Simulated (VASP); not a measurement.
**SnO2: single point with PBE**

The system is SnO2.

```
Sn O
1.0
     4.82652    0.00000    0.00000
     0.00000    4.82837    0.00000
     0.00000    0.00000    3.23817
Sn O
2 4
Cartesian
  2.4133 2.4892 1.6191
  0.0000 0.0000 0.0000
  1.4793 1.4807 0.0000
  3.8926 0.9335 1.6191
  0.9339 3.8949 1.6191
  3.3472 3.3477 0.0000
```

* Program: VASP 6.6.1
* Task: single point
* Functional: PBE
* Potentials or basis: VASP PAW PBE potentials, release 64 (Sn_d, O)
* Cutoff: 520 eV
* k mesh: 6 × 6 × 8
* Occupations: tetrahedron
* Spin: no spin polarisation
* Dipole correction: no
* Further INCAR settings: ALGO = Normal; EDIFF = 1e-06; NBANDS = 35

* Pressure: 0.9 GPa
* Largest force: 1.600 eV/Å
* Band gap on the k mesh: 0.61 eV

Forces on the atoms (eV/Å):
```
Sn  -0.107 -1.597  0.000
Sn   0.000  0.657  0.000
O    0.231  0.302  0.000
O   -0.175  0.117  0.000
O   -0.248  0.185  0.000
O    0.300  0.336  0.000
```

Stress tensor (GPa, compression positive):
```
 1.03 -0.31  0.00
-0.31  0.47  0.00
 0.00  0.00  1.12
```

Levels at points of the mesh, in eV from the valence-band top:
```
           k point  band 22  band 23  band 24  band 25  band 26  band 27  band 28  band 29  band 30  band 31
(0.00, 0.00, 0.00)    -1.30    -1.21    -0.84    -0.78     0.00     0.61     5.56     6.01     6.07    10.07
(0.50, 0.00, 0.00)    -1.93    -1.27    -1.18    -0.68    -0.61     3.80     3.83     6.74     6.76    10.34
(0.00, 0.50, 0.00)    -1.88    -1.38    -1.09    -0.89    -0.43     3.80     3.85     6.69     6.81    10.32
(0.50, 0.50, 0.00)    -1.94    -1.37    -1.31    -0.89    -0.87     4.21     4.21     7.09     7.10    10.43
(0.00, 0.00, 0.50)    -2.60    -1.70    -1.66    -1.16    -1.11     5.52     5.53     9.25     9.29    10.27
(0.50, 0.00, 0.50)    -1.73    -1.14    -1.13    -0.72    -0.70     5.78     5.78     7.55     7.56    10.44
(0.00, 0.50, 0.50)    -1.74    -1.05    -1.05    -0.79    -0.76     5.78     5.79     7.55     7.55    10.48
(0.50, 0.50, 0.50)    -2.33    -1.13    -1.06    -0.74    -0.67     4.29     4.29     8.55     8.55    10.37
```

Run time: 4.8 min on 1 thread of AMD EPYC 7R43 64-Core Processor (Zen 3) (shared host), peak memory 0.3 GiB.

Caveat: semilocal functionals underestimate gaps, and a narrow one can read as zero; spin-orbit coupling is left out, which moves the levels of the heavy elements; forces of over 1 eV/Å act on the atoms, so gaps and moduli don't describe the material at rest.
